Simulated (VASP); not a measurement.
# Nb3Mo2N3 (an interface model) in VASP: single point with PBE

Aim: the single point of Nb3Mo2N3 (an interface model) with PBE.

Everything below comes from runs of VASP 6.6.1. Logs are shortened: lines on timing, memory, paths and dates and some standing lists are left out, and cuts for length are marked.

### Step 1. The cell of the first run

The cell holds layers of an interface, 16 atoms: a = 3.126 Å, b = 3.126 Å, c = 30.042 Å, α = 90.00°, β = 90.00°, γ = 90.00°.

### Step 2. Single point, PBE

INCAR

```
PREC = Accurate ; ENCUT = 520
EDIFF = 1E-6 ; ISMEAR = 1
SIGMA = 0.1 ; LREAL = False
LASPH = True ; NELM = 120
ALGO = Normal ; ISIF = 2
LWAVE = False ; LCHARG = True
LDIPOL = True ; IDIPOL = 3
DIPOL = 0.5 0.5 0.468 ; GGA = PE
LELF = True ; LVHAR = True
LVACPOTAV = True ; NBANDS = 96
GGA_COMPAT = False ; NELMDL = -8
```

KPOINTS

```
Automatic mesh
0
Gamma
  8 8 1
```

POSCAR

```
Nb3Mo2N3
1.0
    3.1264326106      0.0000000000      0.0000000000
    0.0000000000      3.1264326106      0.0000000000
    0.0000000000      0.0000000000     30.0417002570
Nb N Mo
6 6 4
Direct
    0.0000000000      0.0000000000      0.1997223842
    0.5000000000      0.5000000000      0.2755090629
    1.0000000000      1.0000000000      0.3435570613
    0.5000000000      0.5000000000      0.4264424360
    1.0000000000      1.0000000000      0.4924224159
    0.5000000000      0.5000000000      0.5764415652
    0.5000000000      0.5000000000      0.1997223842
    0.0000000000      1.0000000000      0.2676200486
    0.5000000000      0.5000000000      0.3510890496
    0.0000000000      1.0000000000      0.4171042497
    0.5000000000      0.5000000000      0.5015233753
    0.0000000000      0.0000000000      0.5677959292
    0.0000000000      0.0000000000      0.6388972246
    0.5000000000      0.5000000000      0.6895630957
    1.0000000000      0.0000000000      0.7445858708
    0.5000000000      0.5000000000      0.7910984913
```

Potentials or basis: VASP PAW PBE potentials, release 64 (Nb_sv, N, Mo_sv).

Started as:

```
$ cat potpaw_PBE.64/Nb_sv/POTCAR potpaw_PBE.64/N/POTCAR potpaw_PBE.64/Mo_sv/POTCAR > POTCAR
$ mpirun -np 1 vasp_std > vasp.out
```

OUTCAR:

```text
PREC = Accurate
   ENCUT = 520
   EDIFF = 1E-6
   ISMEAR = 1
   LREAL = False
   LASPH = True
   NELM = 120
   ISIF = 2
   GGA = PE
   NELMDL = -8

 ion  position               nearest neighbor table
   1  0.000  0.000  0.200-   8 2.04   7 2.21   7 2.21   7 2.21   7 2.21
   2  0.500  0.500  0.276-   8 2.22   8 2.22   8 2.22   8 2.22   9 2.27   7 2.28   3 3.01   3 3.01
                             3 3.01   3 3.01
   3  0.000  0.000  0.344-  10 2.21   9 2.22   9 2.22   9 2.22   9 2.22   8 2.28   2 3.01   2 3.01
                             2 3.01   2 3.01
   4  0.500  0.500  0.426-  10 2.23  10 2.23  10 2.23  10 2.23  11 2.26   9 2.26   5 2.97   5 2.97
                             5 2.97   5 2.97
   5  0.000  0.000  0.492-  11 2.23  11 2.23  11 2.23  11 2.23  10 2.26  12 2.26   4 2.97   4 2.97
                             4 2.97   4 2.97
   6  0.500  0.500  0.576-  12 2.23  12 2.23  12 2.23  12 2.23  11 2.25  13 2.90  13 2.90  13 2.90
                            13 2.90
   7  0.500  0.500  0.200-   1 2.21   1 2.21   1 2.21   1 2.21   2 2.28
   8  0.000  0.000  0.268-   1 2.04   2 2.22   2 2.22   2 2.22   2 2.22   3 2.28
   9  0.500  0.500  0.351-   3 2.22   3 2.22   3 2.22   3 2.22   4 2.26   2 2.27
  10  0.000  0.000  0.417-   3 2.21   4 2.23   4 2.23   4 2.23   4 2.23   5 2.26
  11  0.500  0.500  0.502-   5 2.23   5 2.23   5 2.23   5 2.23   6 2.25   4 2.26
  12  0.000  0.000  0.568-  13 2.14   6 2.23   6 2.23   6 2.23   6 2.23   5 2.26
  13  0.000  0.000  0.639-  12 2.14  14 2.68  14 2.68  14 2.68  14 2.68   6 2.90   6 2.90   6 2.90
                             6 2.90  15 3.18
  14  0.500  0.500  0.690-  13 2.68  13 2.68  13 2.68  13 2.68  15 2.76  15 2.76  15 2.76  15 2.76
                            16 3.05
  15  0.000  0.000  0.745-  16 2.62  16 2.62  16 2.62  16 2.62  14 2.76  14 2.76  14 2.76  14 2.76
                            13 3.18
  16  0.500  0.500  0.791-  15 2.62  15 2.62  15 2.62  15 2.62  14 3.05

  LATTYP: Found a simple tetragonal cell.
 ALAT       =     3.1264326106
 C/A-ratio  =     9.6089390045

  Lattice vectors:

 A1 = (   3.1264326106,   0.0000000000,   0.0000000000)
 A2 = (   0.0000000000,   3.1264326106,   0.0000000000)
 A3 = (   0.0000000000,   0.0000000000,  30.0417002570)

Analysis of symmetry for initial positions (statically):
=====================================================================
 Subroutine PRICEL returns:
 Original cell was already a primitive cell.

 Routine SETGRP: Setting up the symmetry group for a
 simple tetragonal supercell.

 Subroutine GETGRP returns: Found  8 space group operations
 (whereof  8 operations were pure point group operations)
 out of a pool of 16 trial point group operations.

The static configuration has the point symmetry C_4v.

Analysis of symmetry for dynamics (positions and initial velocities):
=====================================================================
 Subroutine PRICEL returns:
 Original cell was already a primitive cell.

 Routine SETGRP: Setting up the symmetry group for a
[... 145 lines left out ...]
  volume/ion in A,a.u.               =      18.35       123.85
  Fermi-wavevector in a.u.,A,eV,Ry     =   1.348182  2.547695 24.729882  1.817595
  Thomas-Fermi vector in A             =   2.475872
   LORBIT       =      0    0 simple, 1 ext, 2 COOP (PROOUT), +10 PAW based schemes
   GGA     = PE    functional components
   LHFCALC =     F    Hartree Fock is set to
   AEXX    =    0.0000 exact exchange contribution
   IVDW    =     0    specifies the selected vdW correction
   LEPSILON=     F    determine dielectric tensor
   LRPA    =     F    only Hartree local field effects (RPA)
 non-spin polarized calculation
 Methfessel and Paxton  Order N= 1 SIGMA  =   0.10
  energy-cutoff  :      520.00
  volume of cell :      293.65
 maximum number of plane-waves:      8000
 NGX is ok and might be reduce to    24
   NGX = 11   NGY = 11   NGZ =111

 dipolmoment           0.000000      0.000000     -0.070143 electrons x Angstroem

 number of electron     163.9999993 magnetization

 dipolmoment           0.000000      0.000000      0.043975 electrons x Angstroem

 Free energy of the ion-electron system (eV)
  ---------------------------------------------------
  ext. energy  EPLUGINS =         0.00000000
  ---------------------------------------------------
  free energy    TOTEN  =      -164.51088327 eV

  energy without entropy =     -164.50371731  energy(sigma->0) =     -164.50849462

 E-fermi :   7.4555     XC(G=0):  -9.4455

 val. band max:        7.4281050784   @ k =   0.5000   0.1250   0.0000
 cond. band min:       7.4579997099   @ k =   0.0000   0.0000   0.0000
 fundamental gap:      0.0298946315
 Fermi energy:         7.4554767245

 k-point     1 :       0.0000    0.0000    0.0000
  band No.  band energies     occupation
      1     -53.5351      2.00000
      2     -53.3562      2.00000
      3     -53.1662      2.00000
      4     -52.9441      2.00000
      5     -48.8995      2.00000
      6     -48.7965      2.00000
[... 1444 lines left out ...]
     93      10.1339      0.00000
     94      10.1352      0.00000
 [bands above 94 left out]

------------------------ aborting loop because EDIFF is reached ----------------------------------------

  FORCE on cell =-STRESS in cart. coord.  units (eV):
  Direction    XX          YY          ZZ          XY          YZ          ZX
  --------------------------------------------------------------------------------------
  -------------------------------------------------------------------------------------
  Total       -8.4450853     -8.4450853     -0.2752684      0.0000000      0.0000000      0.0000000
  in kB      -46.0778249    -46.0778249     -1.5019114      0.0000000      0.0000000      0.0000000
  external PRESSURE =     -31.2191871 kB  Pullay stress =       0.0000000 kB

 VOLUME and BASIS-vectors are now :
 -----------------------------------------------------------------------------
  energy-cutoff  :      520.00
  volume of cell :      293.65
      direct lattice vectors                 reciprocal lattice vectors
     3.126432611  0.000000000  0.000000000     0.319853368  0.000000000  0.000000000
     0.000000000  3.126432611  0.000000000     0.000000000  0.319853368  0.000000000
     0.000000000  0.000000000 30.041700257     0.000000000  0.000000000  0.033287064

 POSITION                                       TOTAL-FORCE (eV/Angst)
 -----------------------------------------------------------------------------------
      0.00000      0.00000      6.00000         0.000000      0.000000      1.057028
      1.56322      1.56322      8.27676         0.000000      0.000000     -0.039176
      0.00000      0.00000     10.32104         0.000000      0.000000      0.057617
      1.56322      1.56322     12.81106         0.000000      0.000000     -0.022105
      0.00000      0.00000     14.79321         0.000000      0.000000      0.012139
      1.56322      1.56322     17.31728         0.000000      0.000000     -0.022621
[... 8 lines left out ...]
      0.00000      0.00000     22.36863         0.000000      0.000000     -0.019605
      1.56322      1.56322     23.76594        -0.000000     -0.000000      0.045635
 -----------------------------------------------------------------------------------
    total drift:                                0.000000     -0.000000      0.002290

  FREE ENERGIE OF THE ION-ELECTRON SYSTEM (eV)
  ---------------------------------------------------
  free  energy   TOTEN  =      -164.5108832739 eV

  energy  without entropy=     -164.5037173090  energy(sigma->0) =     -164.50849462

 vacuum level on the upper side and lower side of the slab        11.176        10.371
```

Wall time 33 min (1 thread of Oxide Virtual Turin-like, shared host); peak memory 0.52 GiB.

What came out:

- Free energy: -164.5109 eV
- Largest force: 1.057 eV/Å
- Band gap on the k mesh: zero (bands 82 and 83 overlap by 1.38 eV)

Forces on the atoms (eV/Å):
```
Nb   0.000  0.000  1.057
Nb   0.000  0.000 -0.039
Nb   0.000  0.000  0.058
Nb   0.000  0.000 -0.022
Nb   0.000  0.000  0.012
Nb   0.000  0.000 -0.023
N    0.000  0.000 -1.029
N    0.000  0.000  0.035
N    0.000  0.000  0.013
N    0.000  0.000 -0.064
N    0.000  0.000 -0.031
N    0.000  0.000  0.010
Mo   0.000  0.000 -0.030
Mo   0.000  0.000  0.026
Mo   0.000  0.000 -0.020
Mo   0.000  0.000  0.046
```

Levels at points of the mesh, in eV from the Fermi level:
```tsv
k point	band 79	band 80	band 81	band 82	band 83	band 84
(0.00, 0.00, 0.00)	-0.98	-0.98	-0.83	-0.68	-0.68	-0.56
(0.50, 0.00, 0.00)	0.40	0.54	0.61	0.70	0.84	0.89
(0.50, 0.50, 0.00)	-0.39	-0.39	-0.22	-0.22	1.68	1.75
```

The gap in the log of VASP goes by the Fermi energy; the results here count the filled bands.